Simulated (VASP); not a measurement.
# InSe (C2/m) in VASP: notebook, part 2 of 2

VASP 6.6.1. The steps go on from the part before.

## (3) Relaxation of shape and atoms at fixed volume, PBE+D4 (25.36 Å³/atom)

This run uses another cell than the first one, of 25.36 Å³/atom.

INCAR reads:

```
SYSTEM = InSe
PREC = Accurate
ENCUT = 600
EDIFF = 1E-6
ISMEAR = 0
SIGMA = 0.05
LREAL = .False.
LASPH = .True.
NELM = 80
ALGO = Normal
ISIF = 4
LWAVE = .False.
LCHARG = .False.
GGA = PE
IVDW = 13
IBRION = 2
NSW = 60
EDIFFG = -0.01
```

KPOINTS reads:

```
Automatic mesh
0
Gamma
  6 6 6
  0 0 0
```

POSCAR reads:

```
InSe
1.0
    5.9036297430     -2.0554767145      0.0177952887
    5.9036297430      2.0554767145      0.0177952887
   -1.5962673716      0.0000000000      4.1742103103
In Se
2 2
Direct
    0.8850047712      0.8850047712      0.0205581873
    0.1149952288      0.1149952288      0.9794418127
    0.6531451187      0.6531451187      0.6336450686
    0.3468548813      0.3468548813      0.3663549314
```

Potentials or basis: VASP PAW PBE potentials, release 64 (In_d, Se).

Command:

```bash
$ cat potpaw_PBE.64/In_d/POTCAR potpaw_PBE.64/Se/POTCAR > POTCAR
$ mpirun -np 1 vasp_std > vasp.out
```

OUTCAR:

```text
SYSTEM = InSe
   PREC = Accurate
   ENCUT = 600
   EDIFF = 1E-6
   ISMEAR = 0
   LREAL = .False.
   LASPH = .True.
   NELM = 80
   ISIF = 4
   GGA = PE
   IVDW = 13
   IBRION = 2
   NSW = 60
   EDIFFG = -0.01

 ion  position               nearest neighbor table
   1  0.885  0.885  0.021-   3 2.67   4 2.70   4 2.70   2 2.79   2 3.74   2 3.74
   2  0.115  0.115  0.979-   4 2.67   3 2.70   3 2.70   1 2.79   1 3.74   1 3.74
   3  0.653  0.653  0.634-   1 2.67   2 2.70   2 2.70
   4  0.347  0.347  0.366-   2 2.67   1 2.70   1 2.70

  LATTYP: Found a base centered monoclinic cell.
 ALAT       =    11.8073131261
 B/A-ratio  =     0.3481701031
 C/A-ratio  =     0.3784955681
 COS(beta)  =    -0.3543683846

  Lattice vectors:

 A1 = (   5.9036297430,  -2.0554767145,   0.0177952887)
 A2 = (   5.9036297430,   2.0554767145,   0.0177952887)
 A3 = (  -1.5962673716,   0.0000000000,   4.1742103103)

Analysis of symmetry for initial positions (statically):
=====================================================================
 Subroutine PRICEL returns:
 Original cell was already a primitive cell.

 Routine SETGRP: Setting up the symmetry group for a
 base centered monoclinic supercell.

 Subroutine GETGRP returns: Found  4 space group operations
 (whereof  4 operations were pure point group operations)
 out of a pool of  4 trial point group operations.

The static configuration has the point symmetry C_2h.

Analysis of symmetry for dynamics (positions and initial velocities):
=====================================================================
 Subroutine PRICEL returns:
 Original cell was already a primitive cell.

 Routine SETGRP: Setting up the symmetry group for a
 base centered monoclinic supercell.

 Subroutine GETGRP returns: Found  4 space group operations
 (whereof  4 operations were pure point group operations)
 out of a pool of  4 trial point group operations.

The dynamic configuration has the point symmetry C_2h.

[... 116 lines left out ...]
   EFERMI =   0.00;   METHOD = LEGACY
   ISMEAR =     0;   SIGMA  =   0.05  broadening in eV -4-tet -1-fermi 0-gaus
   EFERMI_NEDOS =   21; number of points for ismear=-14 and -15
   IALGO  =     38    algorithm
   IMIX   =      4    mixing-type and parameters
     AMIX     =   0.40;   BMIX     =  1.00
     AMIX_MAG =   1.60;   BMIX_MAG =  1.00
  volume/ion in A,a.u.               =      25.36       171.11
  Fermi-wavevector in a.u.,A,eV,Ry     =   1.180204  2.230263 18.951318  1.392883
  Thomas-Fermi vector in A             =   2.316501
   LORBIT       =      0    0 simple, 1 ext, 2 COOP (PROOUT), +10 PAW based schemes
   GGA     = PE    functional components
   LHFCALC =     F    Hartree Fock is set to
   AEXX    =    0.0000 exact exchange contribution
   IVDW    =    13    specifies the selected vdW correction
   LEPSILON=     F    determine dielectric tensor
   LRPA    =     F    only Hartree local field effects (RPA)
 conjugate gradient relaxation of ions
 non-spin polarized calculation
 Gauss-broadening in eV      SIGMA  =   0.05
  energy-cutoff  :      600.00
  volume of cell :      101.42
 maximum number of plane-waves:      3411
 NGX is ok and might be reduce to    50

--------------------------------------- Ionic step        1  -------------------------------------------

 number of electron      38.0000004 magnetization

 Free energy of the ion-electron system (eV)
  ---------------------------------------------------
  ext. energy  EPLUGINS =         0.00000000
  ---------------------------------------------------
  free energy    TOTEN  =       -13.94812441 eV

  energy without entropy =      -13.94812441  energy(sigma->0) =      -13.94812441

------------------------ aborting loop because EDIFF is reached ----------------------------------------

  DFT-D4 for vdW energy calculation

  Edisp (eV):   -1.51275
[... 111 lines left out ...]
  FREE ENERGIE OF THE ION-ELECTRON SYSTEM (eV)
  ---------------------------------------------------
  free  energy   TOTEN  =       -15.4634499890 eV

  energy  without entropy=      -15.4634499890  energy(sigma->0) =      -15.46344999

[... ionic steps 4 to 15 ...]

--------------------------------------- Ionic step       16  -------------------------------------------

 number of electron      38.0000001 magnetization

------------------------ aborting loop because EDIFF is reached ----------------------------------------
[... 79 lines left out ...]
--------------------------------------- Ionic step       18  -------------------------------------------

 number of electron      38.0000001 magnetization

 Free energy of the ion-electron system (eV)
  ---------------------------------------------------
  ext. energy  EPLUGINS =         0.00000000
  ---------------------------------------------------
  free energy    TOTEN  =       -13.95341840 eV

  energy without entropy =      -13.95341840  energy(sigma->0) =      -13.95341840

 E-fermi :   5.5380     XC(G=0):  -9.7416

 val. band max:        5.2730439694   @ k =  -0.3333  -0.3333   0.3333
 cond. band min:       5.8719322320   @ k =   0.3333   0.3333  -0.0000
 fundamental gap:      0.5988882626
 Fermi energy:         5.5379871518

 k-point     1 :       0.0000    0.0000    0.0000
  band No.  band energies     occupation
      1      -9.4119      2.00000
      2      -9.3443      2.00000
      3      -9.1064      2.00000
      4      -9.1037      2.00000
      5      -9.0724      2.00000
      6      -9.0688      2.00000
[... 613 lines left out ...]
     22       9.0394      0.00000
     23       9.4946      0.00000

 [... further k-points ...]

------------------------ aborting loop because EDIFF is reached ----------------------------------------

  DFT-D4 for vdW energy calculation

  Edisp (eV):   -1.51286
[... 27 lines left out ...]
  FREE ENERGIE OF THE ION-ELECTRON SYSTEM (eV)
  ---------------------------------------------------
  free  energy   TOTEN  =       -15.4662753577 eV

  energy  without entropy=      -15.4662753577  energy(sigma->0) =      -15.46627536

 reached required accuracy - stopping structural energy minimisation
```

OSZICAR:

```text
N       E                     dE             d eps       ncg     rms          rms(c)
DAV:   1     0.345497902990E+03    0.34550E+03   -0.19588E+04  3128   0.211E+03
DAV:   2     0.260818544477E+02   -0.31942E+03   -0.31516E+03  3170   0.467E+02
DAV:   3    -0.128649180972E+02   -0.38947E+02   -0.38428E+02  4019   0.165E+02
[... 131 lines left out ...]
       N       E                     dE             d eps       ncg     rms          rms(c)
DAV:   1    -0.139533837160E+02    0.43630E-04   -0.14747E-02  3289   0.733E-01    0.515E-02
DAV:   2    -0.139534297994E+02   -0.46083E-04   -0.68346E-04  5063   0.296E-01    0.241E-02
DAV:   3    -0.139534224982E+02    0.73012E-05   -0.11318E-05  4678   0.362E-02    0.157E-02
DAV:   4    -0.139534182713E+02    0.42269E-05   -0.43905E-06  3391   0.390E-02    0.283E-03
DAV:   5    -0.139534184046E+02   -0.13336E-06   -0.27064E-06  2318   0.144E-02
  18 F= -.15466275E+02 E0= -.15466275E+02  d E =-.482049E-04
```

CONTCAR:

```text
InSe
   1.00000000000000
     5.9563674612581421   -2.0673533978179970    0.0369963891635920
     5.9563674612581421    2.0673533978179970    0.0369963891635920
    -1.5969237435598787    0.0000000000000000    4.1083065929984883
  In              Se
     2     2
Direct
     0.8841282575248571    0.8841282575248571    0.0110988579552500
     0.1158717424751430    0.1158717424751430    0.9889011420447500
     0.6513914585647714    0.6513914585647714    0.6291227802296623
     0.3486085414352290    0.3486085414352290    0.3708772197703377

  0.00000000E+00  0.00000000E+00  0.00000000E+00
  0.00000000E+00  0.00000000E+00  0.00000000E+00
  0.00000000E+00  0.00000000E+00  0.00000000E+00
  0.00000000E+00  0.00000000E+00  0.00000000E+00
```

Wall time 28 min (1 thread of AMD EPYC 7R13 (Zen 3), shared host); peak memory 0.39 GiB.

What came out:

- Free energy: -15.4663 eV
- Energy gained by relaxing: 1.3 meV/atom
- Ionic steps: 18
- Pressure after relaxing: 0.5 GPa
- Largest force after relaxing: 0.004 eV/Å
- Band gap on the k mesh: 0.60 eV (least direct gap 1.06 eV)
- Dispersion energy per atom: -0.378 eV

Forces in eV/Å, atoms in the order of the input:
```
In   0.000  0.000 -0.001
In   0.000  0.000  0.001
Se  -0.003  0.000  0.002
Se   0.003  0.000 -0.002
```

Step by step:
```tsv
step	energy change (eV)	largest force (eV/Å)	pressure (GPa)	volume (Å³)
1	0.0000	0.1381	1.30	101.42
2	-0.0021	0.0720	1.07	101.42
3	-0.0026	0.0810	0.90	101.42
4	-0.0040	0.0417	0.76	101.42
5	-0.0042	0.0235	0.68	101.42
6	-0.0042	0.0199	0.66	101.42
7	-0.0044	0.0158	0.66	101.42
8	-0.0046	0.0173	0.65	101.42
9	-0.0047	0.0206	0.62	101.42
10	-0.0047	0.0223	0.61	101.42
11	-0.0049	0.0201	0.60	101.42
12	-0.0051	0.0148	0.55	101.42
13	-0.0052	0.0116	0.48	101.42
14	-0.0052	0.0109	0.51	101.42
15	-0.0053	0.0160	0.50	101.42
16	-0.0054	0.0179	0.50	101.42
17	-0.0054	0.0107	0.53	101.42
18	-0.0054	0.0036	0.52	101.42
```

Final structure:
```cif
data_structure
_symmetry_space_group_name_H-M 'P 1'
_symmetry_Int_Tables_number 1
_cell_length_a 6.3050
_cell_length_b 6.3050
_cell_length_c 4.4078
_cell_angle_alpha 109.682
_cell_angle_beta 109.682
_cell_angle_gamma 38.281
_cell_volume 101.42
loop_
_atom_site_label
_atom_site_type_symbol
_atom_site_fract_x
_atom_site_fract_y
_atom_site_fract_z
_atom_site_occupancy
In1 In 0.88413 0.88413 0.01110 1
In2 In 0.11587 0.11587 0.98890 1
Se1 Se 0.65139 0.65139 0.62912 1
Se2 Se 0.34861 0.34861 0.37088 1
```

Levels at points of the mesh, in eV from the valence-band top:
```tsv
k point	band 16	band 17	band 18	band 19	band 20	band 21	band 22	band 23
(0.00, 0.00, 0.00)	-2.67	-2.48	-1.91	-1.67	2.40	3.66	4.22	5.07
(0.50, 0.00, 0.00)	-2.00	-1.59	-1.54	-0.83	1.62	2.53	3.14	3.39
(0.50, 0.50, 0.00)	-2.61	-1.26	-1.03	-0.55	0.77	2.39	2.95	4.88
(0.00, 0.00, 0.50)	-1.86	-1.85	-1.27	-0.19	0.86	2.54	3.21	3.34
(0.50, 0.00, 0.50)	-3.56	-2.89	-2.56	-2.15	1.77	3.18	4.24	4.52
(0.50, 0.50, 0.50)	-1.62	-1.56	-1.45	-0.25	1.90	2.97	2.98	3.57
```

Caveat: spin-orbit coupling is left out, which moves the levels of the heavy elements.
